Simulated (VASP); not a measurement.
Input of a VASP 6.6.1 run:

Contents of POSCAR:

```
Be4SeS3
1.0
    2.4189980000      2.4189980000      0.0000000000
   -2.4189980000      2.4189980000      0.0000000000
    0.0000000000      0.0000000000      9.9324710000
Be S Se
4 3 1
Direct
    0.0000000000      0.0000000000      0.0006880000
    0.0000000000      0.0000000000      0.4871090000
    0.5000000000      0.5000000000      0.2436730000
    0.5000000000      0.5000000000      0.7300930000
    0.5000000000      0.0000000000      0.1217340000
    0.5000000000      0.0000000000      0.6090480000
    0.0000000000      0.5000000000      0.3653910000
    0.0000000000      0.5000000000      0.8653910000
```

INCAR.step1

```
SYSTEM = Be4SeS3
PREC = Accurate
ENCUT = 520
EDIFF = 1E-5
ISMEAR = -1
SIGMA = 0.05
LREAL = .FALSE.
LASPH = .TRUE.
NELM = 120
ALGO = Normal
ISIF = 2
LWAVE = .TRUE.
LCHARG = .FALSE.
GGA = PE
NBANDS = 26
GGA_COMPAT = .FALSE.
```

The input INCAR.step2:

```
SYSTEM = Be4SeS3
PREC = Accurate
ENCUT = 520
EDIFF = 1E-6
ISMEAR = -1
SIGMA = 0.05
LREAL = .FALSE.
LASPH = .TRUE.
NELM = 120
ALGO = Normal
ISIF = 2
LWAVE = .FALSE.
LCHARG = .FALSE.
GGA = PE
LHFCALC = .TRUE.
HFSCREEN = 0.2079
PRECFOCK = Normal
ISTART = 1
NBANDS = 26
GGA_COMPAT = .FALSE.
```

KPOINTS

```
Automatic mesh
0
G
  4 4 1
  0 0 0
```

Potentials or basis: VASP PAW PBE potentials, release 64 (Be, S, Se).

The run is started by

```bash
$ cat potpaw_PBE.64/Be/POTCAR potpaw_PBE.64/S/POTCAR potpaw_PBE.64/Se/POTCAR > POTCAR
$ cp INCAR.step1 INCAR
$ mpirun -np 1 vasp_std > vasp.out
$ cp INCAR.step2 INCAR
$ mpirun -np 1 vasp_std > vasp.out
```

Estimate the pressure.

2.9 GPa.

Predict the largest force.

0.028 eV/Å.

Estimate the band gap on the k mesh.

3.41 eV (least direct gap 3.75 eV).

Forces on the atoms (eV/Å):
```
Be   0.000  0.000 -0.028
Be   0.000  0.000 -0.002
Be   0.000  0.000  0.002
Be   0.000  0.000  0.028
S    0.000  0.000  0.006
S    0.000  0.000 -0.006
S    0.000  0.000  0.000
Se   0.000  0.000  0.000
```

Caveat: the k points lie up to 0.63 Å⁻¹ apart; the PAW data sets were made with another functional, which shifts forces and pressure a little. A k mesh can miss the band edges.

Cost: the HSE06 single point behind this (8 atoms in its input) took 7.3 min of wall time on one MPI rank of Intel Xeon 8481C. The host was shared with other jobs, which can slow a run.
